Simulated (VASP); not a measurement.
# C (Fd-3m) in VASP: further runs

Aim: see how the results for C move with the level of theory and the settings. Levels: PBE, LDA. Tasks: single point.

All numbers are computed with VASP 6.6.1; they aren't measurements. Logs are shortened: lines on timing, memory, paths and dates and some standing lists are left out, and cuts for length are marked.

### Step 1. The cell of the first run

Symmetry: Fd-3m, No. 227, cubic system. Conventional cell: a = 3.560 Å, b = 3.560 Å, c = 3.560 Å, α = 90.00°, β = 90.00°, γ = 90.00°. Within 2.1 Å of C (site symmetry -43m) lie 4 C at 1.54 Å.

### Step 2. Single point, PBE

INCAR

```
ALGO     = Normal         # electronic algorithm
EDIFF    = 1E-6           # SCF threshold, eV
ENCUT    = 600            # plane-wave cutoff, eV
GGA      = PE             # functional
GGA_COMPAT= False        
ISIF     = 2              # what is computed and relaxed
ISMEAR   = 0              # smearing method
LASPH    = True           # aspherical terms in the spheres
LCHARG   = False          # write CHGCAR
LREAL    = False          # projectors in reciprocal space
LWAVE    = False          # write WAVECAR
NBANDS   = 11             # bands
NELM     = 120            # most SCF steps
PREC     = Accurate       # precision mode
SIGMA    = 0.01           # smearing width, eV
```

KPOINTS

```
k-points
0
Gamma
  6 6 6
```

POSCAR

```
C
1.0
    0.0000000000      1.7801241411      1.7801241411
    1.7801241411      0.0000000000      1.7801241411
    1.7801241411      1.7801241411      0.0000000000
C
2
Direct
    0.0000000000      0.0000000000      0.0000000000
    0.2500000000      0.2500000000      0.2500000000
```

Potentials or basis: VASP PAW PBE potentials, release 64 (C).

Command:

```console
$ cat potpaw_PBE.64/C/POTCAR > POTCAR
$ mpirun -np 1 vasp_std > vasp.out
```

OUTCAR:

```text
EDIFF = 1E-6
   ENCUT = 600
   GGA = PE
   ISIF = 2
   ISMEAR = 0
   LASPH = True
   LREAL = False
   NELM = 120
   PREC = Accurate

 ion  position               nearest neighbor table
   1  0.000  0.000  0.000-   2 1.54   2 1.54   2 1.54   2 1.54
   2  0.250  0.250  0.250-   1 1.54   1 1.54   1 1.54   1 1.54

  LATTYP: Found a face centered cubic cell.
 ALAT       =     3.5602482822

  Lattice vectors:

 A1 = (   0.0000000000,   1.7801241411,   1.7801241411)
 A2 = (   1.7801241411,   0.0000000000,   1.7801241411)
 A3 = (   1.7801241411,   1.7801241411,   0.0000000000)

Analysis of symmetry for initial positions (statically):
=====================================================================
 Subroutine PRICEL returns:
 Original cell was already a primitive cell.

 Routine SETGRP: Setting up the symmetry group for a
 face centered cubic supercell.

 Subroutine GETGRP returns: Found 48 space group operations
 (whereof 24 operations were pure point group operations)
 out of a pool of 48 trial point group operations.

The static configuration has the point symmetry T_d .
 The point group associated with its full space group is O_h .

Analysis of symmetry for dynamics (positions and initial velocities):
=====================================================================
 Subroutine PRICEL returns:
 Original cell was already a primitive cell.

 Routine SETGRP: Setting up the symmetry group for a
 face centered cubic supercell.

 Subroutine GETGRP returns: Found 48 space group operations
 (whereof 24 operations were pure point group operations)
 out of a pool of 48 trial point group operations.

The dynamic configuration has the point symmetry T_d .
 The point group associated with its full space group is O_h .

 Subroutine INISYM returns: Found 48 space group operations
 (whereof 24 operations are pure point group operations),
 and found     1 'primitive' translations

----------------------------------------------------------------------------------------

                                     Primitive cell

  volume of cell :      11.2819

  direct lattice vectors                    reciprocal lattice vectors
     0.000000000  1.780124141  1.780124141    -0.280879287  0.280879287  0.280879287
     1.780124141  0.000000000  1.780124141     0.280879287 -0.280879287  0.280879287
     1.780124141  1.780124141  0.000000000     0.280879287  0.280879287 -0.280879287

  length of vectors
     2.517475703  2.517475703  2.517475703     0.486497196  0.486497196  0.486497196

  position of ions in fractional coordinates (direct lattice)
     0.000000000  0.000000000  0.000000000
     0.250000000  0.250000000  0.250000000

  ion indices of the primitive-cell ions
   primitive index   ion index
                 1           1
                 2           2

----------------------------------------------------------------------------------------

 KPOINTS: k-points

Automatic generation of k-mesh.
 Grid dimensions read from file:
 generate k-points for:    6    6    6

 Generating k-lattice:

  Cartesian coordinates                     Fractional coordinates (reciprocal lattice)
    -0.046813215  0.046813215  0.046813215     0.166666667  0.000000000  0.000000000
     0.046813215 -0.046813215  0.046813215     0.000000000  0.166666667  0.000000000
     0.046813215  0.046813215 -0.046813215     0.000000000  0.000000000  0.166666667

  Length of vectors
     0.081082866  0.081082866  0.081082866

  Shift w.r.t. Gamma in fractional coordinates (k-lattice)
     0.000000000  0.000000000  0.000000000

 Subroutine IBZKPT returns following result:
 ===========================================

 Found     16 irreducible k-points:

 Following reciprocal coordinates:
            Coordinates               Weight
  0.000000  0.000000  0.000000      1.000000
  0.166667  0.000000  0.000000      8.000000
  0.333333  0.000000  0.000000      8.000000
  0.500000  0.000000  0.000000      4.000000
  0.166667  0.166667  0.000000      6.000000
  0.333333  0.166667  0.000000     24.000000
[... 8 lines left out ...]
 -0.333333  0.333333  0.166667     24.000000
 -0.333333  0.500000  0.166667     12.000000
   k-points           NKPTS =     16   k-points in BZ     NKDIM =     16   number of bands    NBANDS=     11
   number of dos      NEDOS =    301   number of ions     NIONS =      2
   total plane-waves  NPLWV =   8000
   dimension x,y,z NGX =    20 NGY =   20 NGZ =   20
   dimension x,y,z NGXF=    40 NGYF=   40 NGZF=   40
   ions per type =               2
   NGX,Y,Z   is equivalent  to a cutoff of  13.21, 13.21, 13.21 a.u.
   NGXF,Y,Z  is equivalent  to a cutoff of  26.41, 26.41, 26.41 a.u.
 SYSTEM =  unknown system
   PREC   = accura    normal or accurate (medium, high low for compatibility)
   ISTART =      0    job   : 0-new  1-cont  2-samecut
   ICHARG =      2    charge: 1-file 2-atom 10-const
   ISPIN  =      1    spin polarized calculation?
   LNONCOLLINEAR =      F non collinear calculations
   LSORBIT =      F    spin-orbit coupling
   LASPH  =      T    aspherical Exc in radial PAW
   ENCUT  =  600.0 eV  44.10 Ry    6.64 a.u.   5.03  5.03  5.03*2*pi/ulx,y,z
   NELM   =    120;   NELMIN=  2; NELMDL= -5     # of ELM steps
   EDIFF  = 0.1E-05   stopping-criterion for ELM
   LREAL  =      F    real-space projection
   EDIFFG = 0.1E-04   stopping-criterion for IOM
   NSW    =      0    number of steps for IOM
   IBRION =     -1    ionic relax: 0-MD 1-quasi-New 2-CG
   NFREE  =      0    steps in history (QN), initial steepest desc. (CG)
   ISIF   =      2    stress and relaxation
   ISYM   =      2    0-nonsym 1-usesym 2-fastsym
   POTIM  = 0.5000    time-step for ionic-motion
   TEBEG  =    0.0;   TEEND  =   0.0 temperature during run
   PSTRESS=    0.0 pullay stress
   NELECT =       8.0000    total number of electrons
   NUPDOWN=      -1.0000    fix difference up-down
   EMIN   =  10.00;   EMAX   =-10.00  energy-range for DOS
   EFERMI =   0.00;   METHOD = LEGACY
   ISMEAR =     0;   SIGMA  =   0.01  broadening in eV -4-tet -1-fermi 0-gaus
   EFERMI_NEDOS =   21; number of points for ismear=-14 and -15
   IALGO  =     38    algorithm
   IMIX   =      4    mixing-type and parameters
     AMIX     =   0.40;   BMIX     =  1.00
     AMIX_MAG =   1.60;   BMIX_MAG =  1.00
  volume/ion in A,a.u.               =       5.64        38.07
  Fermi-wavevector in a.u.,A,eV,Ry     =   1.459860  2.758735 28.996616  2.131191
  Thomas-Fermi vector in A             =   2.576377
   LORBIT       =      0    0 simple, 1 ext, 2 COOP (PROOUT), +10 PAW based schemes
   GGA     = PE    functional components
   LHFCALC =     F    Hartree Fock is set to
   AEXX    =    0.0000 exact exchange contribution
   IVDW    =     0    specifies the selected vdW correction
   LEPSILON=     F    determine dielectric tensor
   LRPA    =     F    only Hartree local field effects (RPA)
 non-spin polarized calculation
 Gauss-broadening in eV      SIGMA  =   0.01
  energy-cutoff  :      600.00
  volume of cell :       11.28
 maximum number of plane-waves:       388
   NGX =  9   NGY =  9   NGZ =  9

 number of electron       7.9999999 magnetization

 Free energy of the ion-electron system (eV)
  ---------------------------------------------------
  ext. energy  EPLUGINS =         0.00000000
  ---------------------------------------------------
  free energy    TOTEN  =       -18.17931264 eV

  energy without entropy =      -18.17931264  energy(sigma->0) =      -18.17931264

 E-fermi :   9.9645     XC(G=0): -13.2767

 val. band max:        9.8112286923   @ k =   0.0000   0.0000   0.0000
 cond. band min:      13.9757948820   @ k =   0.3333   0.3333   0.0000
 fundamental gap:      4.1645661897
 Fermi energy:         9.9645234489

 k-point     1 :       0.0000    0.0000    0.0000
  band No.  band energies     occupation
      1     -11.7402      2.00000
      2       9.8112      2.00000
      3       9.8112      2.00000
      4       9.8112      2.00000
      5      15.4156      0.00000
      6      15.4156      0.00000
      7      15.4156      0.00000
      8      23.2680      0.00000
      9      29.1751      0.00000
     10      36.4049      0.00000
     11      36.4049      0.00000

 k-point     2 :       0.1667    0.0000    0.0000
  band No.  band energies     occupation
      1     -10.9705      2.00000
      2       6.0392      2.00000
      3       8.7821      2.00000
      4       8.7821      2.00000
      5      16.7649      0.00000
      6      16.7649      0.00000
      7      17.2399      0.00000
      8      23.8901      0.00000
      9      30.1656      0.00000
     10      32.6671      0.00000
     11      32.6671      0.00000

 k-point     3 :       0.3333    0.0000    0.0000
  band No.  band energies     occupation
      1      -8.7123      2.00000
      2       0.4036      2.00000
      3       7.4798      2.00000
      4       7.4798      2.00000
      5      18.1124      0.00000
      6      18.1124      0.00000
      7      18.4442      0.00000
      8      25.1302      0.00000
      9      30.8357      0.00000
     10      33.0899      0.00000
     11      33.0899      0.00000

 k-point     4 :       0.5000    0.0000    0.0000
  band No.  band energies     occupation
      1      -5.9336      2.00000
      2      -3.6241      2.00000
      3       6.9970      2.00000
      4       6.9970      2.00000
      5      18.2920      0.00000
      6      18.2920      0.00000
      7      18.7327      0.00000
      8      25.5574      0.00000
      9      31.7771      0.00000
     10      34.0869      0.00000
     11      35.8216      0.00000
[... 127 lines left out ...]
 k-point    14 :       0.5000    0.3333    0.1667
  band No.  band energies     occupation
      1      -6.7641      2.00000
      2       1.0952      2.00000
      3       2.4616      2.00000
      4       4.9806      2.00000
      5      17.5382      0.00000
      6      19.8268      0.00000
      7      21.3034      0.00000
      8      24.0404      0.00000
      9      30.5543      0.00000
     10      31.9323      0.00000
     11      37.0034      0.00000

 k-point    15 :      -0.3333    0.3333    0.1667
  band No.  band energies     occupation
      1      -4.1501      2.00000
      2      -1.9511      2.00000
      3       1.9553      2.00000
      4       3.8510      2.00000
      5      18.6224      0.00000
      6      19.8947      0.00000
      7      23.6304      0.00000
      8      23.8743      0.00000
      9      28.0120      0.00000
     10      33.2908      0.00000
     11      37.1969      0.00000

 k-point    16 :      -0.3333    0.5000    0.1667
  band No.  band energies     occupation
      1      -2.4432      2.00000
      2      -2.4432      2.00000
      3       1.9574      2.00000
      4       1.9574      2.00000
      5      18.0569      0.00000
      6      18.0569      0.00000
      7      24.3899      0.00000
      8      24.3899      0.00000
      9      31.5841      0.00000
     10      31.5841      0.00000
     11      40.5729      0.00000

------------------------ aborting loop because EDIFF is reached ----------------------------------------

  FORCE on cell =-STRESS in cart. coord.  units (eV):
  Direction    XX          YY          ZZ          XY          YZ          ZX
  --------------------------------------------------------------------------------------
  -------------------------------------------------------------------------------------
  Total        0.3019026      0.3019026      0.3019026      0.0000000     -0.0000000      0.0000000
  in kB       42.8742481     42.8742481     42.8742481      0.0000000     -0.0000000      0.0000000
  external PRESSURE =      42.8742481 kB  Pullay stress =       0.0000000 kB

 VOLUME and BASIS-vectors are now :
 -----------------------------------------------------------------------------
  energy-cutoff  :      600.00
  volume of cell :       11.28
      direct lattice vectors                 reciprocal lattice vectors
     0.000000000  1.780124141  1.780124141    -0.280879287  0.280879287  0.280879287
     1.780124141  0.000000000  1.780124141     0.280879287 -0.280879287  0.280879287
     1.780124141  1.780124141  0.000000000     0.280879287  0.280879287 -0.280879287

 POSITION                                       TOTAL-FORCE (eV/Angst)
 -----------------------------------------------------------------------------------
      0.00000      0.00000      0.00000         0.000000      0.000000      0.000000
      0.89006      0.89006      0.89006         0.000000     -0.000000     -0.000000
 -----------------------------------------------------------------------------------
    total drift:                                0.000000      0.000000      0.000000

  FREE ENERGIE OF THE ION-ELECTRON SYSTEM (eV)
  ---------------------------------------------------
  free  energy   TOTEN  =       -18.1793126375 eV

  energy  without entropy=      -18.1793126375  energy(sigma->0) =      -18.17931264
```

Run time: 4.8 s. Hardware: 1 thread of Intel Xeon 8259CL, shared host; peak memory 0.11 GiB.

What came out:

```
Free energy            : -18.1793 eV
Pressure               : 4.3 GPa
Band gap on the k mesh : 4.16 eV, indirect (least direct gap 5.60 eV)
```

Caveat: the k points lie up to 0.51 Å⁻¹ apart. A k mesh can miss the band edges.

(Part 1 of 2 ends here.)
